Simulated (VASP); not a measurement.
Input of a VASP 6.6.1 run:

File INCAR:

```
PREC = Accurate
ENCUT = 600
EDIFF = 1E-6
ISMEAR = 0
SIGMA = 0.02
LREAL = F
LASPH = T
NELM = 120
ALGO = Normal
ISIF = 2
LWAVE = F
LCHARG = T
GGA = PE
LELF = T
LVHAR = T
NBANDS = 11
GGA_COMPAT = F
```

File KPOINTS:

```
Automatic mesh
0
Gamma
  12 12 12
```

POSCAR

```
BN
1.0
    0.0000000000      1.8302716274      1.8302716274
    1.8302716274      0.0000000000      1.8302716274
    1.8302716274      1.8302716274      0.0000000000
B N
1 1
Direct
    0.0000000000      0.0000000000      0.0000000000
    0.2500000000      0.2500000000      0.2500000000
```

Potentials or basis: VASP PAW PBE potentials, release 64 (B, N).

Launch:

```sh
$ cat potpaw_PBE.64/B/POTCAR potpaw_PBE.64/N/POTCAR > POTCAR
$ mpirun -np 1 vasp_std > vasp.out
```

Q: Predict the band gap on the k mesh.

A: 4.42 eV (least direct gap 8.64 eV).

Q: Estimate the pressure.

A: -10.5 GPa.

Caveat: the cell stands under tension. As with any semilocal functional, this PBE gap is likely too small.

Run time: the PBE single point behind this (2 atoms in its input) took 10 s of wall time on one MPI rank of Intel Xeon 8481C. The host was shared, so the time is rough.
